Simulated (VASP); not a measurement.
# ZrSnSe4 (an interface model) (r_r2.s) in VASP: single point with PBE+D4

Aim: the single point of ZrSnSe4 (an interface model) (r_r2.s) with PBE+D4.

Everything below comes from runs of VASP 6.6.1. Logs are shortened: lines on timing, memory, paths and dates and some standing lists are left out, and cuts for length are marked.

**1. The cell of the first run**

The cell holds layers of an interface, 6 atoms: a = 3.792 Å, b = 3.792 Å, c = 24.540 Å, α = 90.00°, β = 90.00°, γ = 120.00°.

**2. Single point, PBE+D4**

Contents of INCAR:

```
PREC = Accurate
ENCUT = 400
EDIFF = 1E-6
ISMEAR = 0
SIGMA = 0.04
LREAL = False
LASPH = True
NELM = 120
ALGO = Normal
ISIF = 2
LWAVE = False
LCHARG = False
LDIPOL = True
IDIPOL = 3
DIPOL = 0.5 0.5 0.500
GGA = PE
IVDW = 13
NBANDS = 34
GGA_COMPAT = False
NELMDL = -8
```

Contents of KPOINTS:

```
Automatic mesh
0
Gamma
  12 12 1
```

Contents of POSCAR:

```
ZrSnSe4
1.0
    3.7916620937      0.0000000000      0.0000000000
   -1.8958310468      3.2836756957      0.0000000000
    0.0000000000      0.0000000000     24.5400000000
Se Sn Zr
4 1 1
Direct
    0.3333333333      0.6666666667      0.2968224428
    0.6666666667      0.3333333333      0.4281011808
    0.6666666667      0.3333333333      0.5737636776
    0.3333333333      0.6666666667      0.7021613044
    0.0000000000      0.0000000000      0.3624245382
    0.0000000000      0.0000000000      0.6379493500
```

Potentials or basis: VASP PAW PBE potentials, release 64 (Se, Sn_d, Zr_sv).

Launch:

```sh
> cat potpaw_PBE.64/Se/POTCAR potpaw_PBE.64/Sn_d/POTCAR potpaw_PBE.64/Zr_sv/POTCAR > POTCAR
> mpirun -np 1 vasp_std > vasp.out
```

OUTCAR:

```text
PREC = Accurate
   ENCUT = 400
   EDIFF = 1E-6
   ISMEAR = 0
   LREAL = False
   LASPH = True
   NELM = 120
   ISIF = 2
   GGA = PE
   IVDW = 13
   NELMDL = -8

 ion  position               nearest neighbor table
   1  0.333  0.667  0.297-   5 2.72   5 2.72   5 2.72
   2  0.667  0.333  0.428-   5 2.72   5 2.72   5 2.72
   3  0.667  0.333  0.574-   6 2.70   6 2.70   6 2.70
   4  0.333  0.667  0.702-   6 2.70   6 2.70   6 2.70
   5  0.000  0.000  0.362-   1 2.72   1 2.72   1 2.72   2 2.72   2 2.72   2 2.72
   6  0.000  0.000  0.638-   3 2.70   3 2.70   3 2.70   4 2.70   4 2.70   4 2.70

  LATTYP: Found a hexagonal cell.
 ALAT       =     3.7916620937
 C/A-ratio  =     6.4720957178

  Lattice vectors:

 A1 = (   3.7916620937,   0.0000000000,   0.0000000000)
 A2 = (  -1.8958310468,   3.2836756957,   0.0000000000)
 A3 = (   0.0000000000,   0.0000000000,  24.5400000000)

Analysis of symmetry for initial positions (statically):
=====================================================================
 Subroutine PRICEL returns:
 Original cell was already a primitive cell.

 Routine SETGRP: Setting up the symmetry group for a
 hexagonal supercell.

 Subroutine GETGRP returns: Found  6 space group operations
 (whereof  6 operations were pure point group operations)
 out of a pool of 24 trial point group operations.

The static configuration has the point symmetry C_3v.

Analysis of symmetry for dynamics (positions and initial velocities):
=====================================================================
 Subroutine PRICEL returns:
 Original cell was already a primitive cell.

 Routine SETGRP: Setting up the symmetry group for a
 hexagonal supercell.

 Subroutine GETGRP returns: Found  6 space group operations
 (whereof  6 operations were pure point group operations)
 out of a pool of 24 trial point group operations.

The dynamic configuration has the point symmetry C_3v.

 Subroutine INISYM returns: Found  6 space group operations
 (whereof  6 operations are pure point group operations),
 and found     1 'primitive' translations

----------------------------------------------------------------------------------------

                                     Primitive cell

  volume of cell :     305.5374

  direct lattice vectors                    reciprocal lattice vectors
     3.791662094  0.000000000  0.000000000     0.263736582  0.152268387  0.000000000
    -1.895831047  3.283675696  0.000000000     0.000000000  0.304536773  0.000000000
     0.000000000  0.000000000 24.540000000     0.000000000  0.000000000  0.040749796
[... 98 lines left out ...]
   NUPDOWN=      -1.0000    fix difference up-down
   EMIN   =  10.00;   EMAX   =-10.00  energy-range for DOS
   EFERMI =   0.00;   METHOD = LEGACY
   ISMEAR =     0;   SIGMA  =   0.04  broadening in eV -4-tet -1-fermi 0-gaus
   EFERMI_NEDOS =   21; number of points for ismear=-14 and -15
   IALGO  =     38    algorithm
   IMIX   =      4    mixing-type and parameters
     AMIX     =   0.40;   BMIX     =  1.00
     AMIX_MAG =   1.60;   BMIX_MAG =  1.00
  volume/ion in A,a.u.               =      50.92       343.64
  Fermi-wavevector in a.u.,A,eV,Ry     =   0.895454  1.692163 10.909670  0.801838
  Thomas-Fermi vector in A             =   2.017788
   LORBIT       =      0    0 simple, 1 ext, 2 COOP (PROOUT), +10 PAW based schemes
   GGA     = PE    functional components
   LHFCALC =     F    Hartree Fock is set to
   AEXX    =    0.0000 exact exchange contribution
   IVDW    =    13    specifies the selected vdW correction
   LEPSILON=     F    determine dielectric tensor
   LRPA    =     F    only Hartree local field effects (RPA)
 non-spin polarized calculation
 Gauss-broadening in eV      SIGMA  =   0.04
  energy-cutoff  :      400.00
  volume of cell :      305.54
 maximum number of plane-waves:      5580
 NGX is ok and might be reduce to    28
   NGX = 13   NGY = 13   NGZ = 81

 dipolmoment           0.000000      0.000000     -0.001068 electrons x Angstroem

 number of electron      50.0000011 magnetization

 dipolmoment           0.000000      0.000000      0.005917 electrons x Angstroem

 Free energy of the ion-electron system (eV)
  ---------------------------------------------------
  ext. energy  EPLUGINS =         0.00000000
  ---------------------------------------------------
  free energy    TOTEN  =       -31.40563864 eV

  energy without entropy =      -31.40563864  energy(sigma->0) =      -31.40563864

 E-fermi :  -0.4031     XC(G=0):  -5.2674

 val. band max:       -0.5706548048   @ k =   0.0000   0.0000   0.0000
 cond. band min:      -0.2320137011   @ k =   0.5000   0.0000   0.0000
 fundamental gap:      0.3386411037
 Fermi energy:        -0.4030824072

 k-point     1 :       0.0000    0.0000    0.0000
  band No.  band energies     occupation
      1     -49.9874      2.00000
      2     -28.0292      2.00000
      3     -27.9201      2.00000
      4     -27.9201      2.00000
      5     -22.1279      2.00000
      6     -22.1279      2.00000
[... 692 lines left out ...]
     33       4.3215      0.00000
     34       5.5654      0.00000

------------------------ aborting loop because EDIFF is reached ----------------------------------------

 vacuum level on the upper side and lower side of the slab       (xc-potential included)         0.024        -0.136

  DFT-D4 for vdW energy calculation

  Edisp (eV):   -1.73881

  FORCE on cell =-STRESS in cart. coord.  units (eV):
  Direction    XX          YY          ZZ          XY          YZ          ZX
  --------------------------------------------------------------------------------------
  -------------------------------------------------------------------------------------
  Total      -0.08389    -0.08389     0.03064    -0.00000     0.00000    -0.00000
  in kB      -0.43989    -0.43989     0.16069    -0.00000     0.00000    -0.00000
  external pressure =       -0.24 kB  Pullay stress =        0.00 kB

 VOLUME and BASIS-vectors are now :
 -----------------------------------------------------------------------------
  energy-cutoff  :      400.00
  volume of cell :      305.54
      direct lattice vectors                 reciprocal lattice vectors
     3.791662094  0.000000000  0.000000000     0.263736582  0.152268387  0.000000000
    -1.895831047  3.283675696  0.000000000     0.000000000  0.304536773  0.000000000
     0.000000000  0.000000000 24.540000000     0.000000000  0.000000000  0.040749796

 POSITION                                       TOTAL-FORCE (eV/Angst)
 -----------------------------------------------------------------------------------
     -0.00000      2.18912      7.28402         0.000000      0.000000     -0.011695
      1.89583      1.09456     10.50560        -0.000000      0.000000      0.008123
      1.89583      1.09456     14.08016         0.000000     -0.000000     -0.012863
     -0.00000      2.18912     17.23104        -0.000000      0.000000      0.017148
      0.00000      0.00000      8.89390         0.000000      0.000000     -0.003088
      0.00000      0.00000     15.65528         0.000000      0.000000      0.002375
 -----------------------------------------------------------------------------------
    total drift:                                0.000000      0.000000      0.000332

  FREE ENERGIE OF THE ION-ELECTRON SYSTEM (eV)
  ---------------------------------------------------
  free  energy   TOTEN  =       -33.1444513106 eV

  energy  without entropy=      -33.1444513106  energy(sigma->0) =      -33.14445131

 vacuum level on the upper side and lower side of the slab         5.023         4.912
```

OSZICAR:

```text
N       E                     dE             d eps       ncg     rms          rms(c)
DAV:   1     0.413580413666E+03    0.41358E+03   -0.19055E+04  1404   0.108E+03
DAV:   2     0.156075665689E+02   -0.39797E+03   -0.38323E+03  1610   0.289E+02
DAV:   3    -0.305410165073E+02   -0.46149E+02   -0.45495E+02  1910   0.109E+02
DAV:   4    -0.331416674149E+02   -0.26007E+01   -0.25889E+01  2232   0.232E+01
[... 18 lines left out ...]
DAV:  23    -0.314056265546E+02   -0.73256E-05   -0.26334E-07  1118   0.153E-03    0.406E-04
DAV:  24    -0.314056349802E+02   -0.84257E-05   -0.57237E-07  1090   0.178E-03    0.207E-04
DAV:  25    -0.314056367735E+02   -0.17933E-05   -0.74178E-08   986   0.874E-04    0.172E-04
DAV:  26    -0.314056383298E+02   -0.15563E-05   -0.10034E-07   992   0.734E-04    0.107E-04
DAV:  27    -0.314056386417E+02   -0.31186E-06   -0.16708E-08   952   0.462E-04
   1 F= -.33144451E+02 E0= -.33144451E+02  d E =-.128404E-10
```

Run time: 2.1 min. Hardware: 1 thread of Intel Xeon 6975P-C (Granite Rapids), shared host; peak memory 0.42 GiB.

Results:

```
Free energy                : -33.1445 eV
Largest force              : 0.017 eV/Å
Band gap on the k mesh     : 0.34 eV, indirect (least direct gap 1.07 eV)
Dispersion energy per atom : -0.290 eV
```

Forces in eV/Å, atoms in the order of the input:
```
Se   0.000  0.000 -0.012
Se   0.000  0.000  0.008
Se   0.000  0.000 -0.013
Se   0.000  0.000  0.017
Sn   0.000  0.000 -0.003
Zr   0.000  0.000  0.002
```

Levels at points of the mesh, in eV from the valence-band top:
| k point | band 23 | band 24 | band 25 | band 26 | band 27 | band 28 |
| --- | --- | --- | --- | --- | --- | --- |
| (0.00, 0.00, 0.00) | -0.41 | 0.00 | 0.00 | 1.14 | 1.14 | 1.31 |
| (0.50, 0.00, 0.00) | -1.06 | -1.06 | -0.73 | 0.34 | 0.58 | 2.62 |

Caveat: spin-orbit coupling is left out, which moves the levels of the heavy elements.
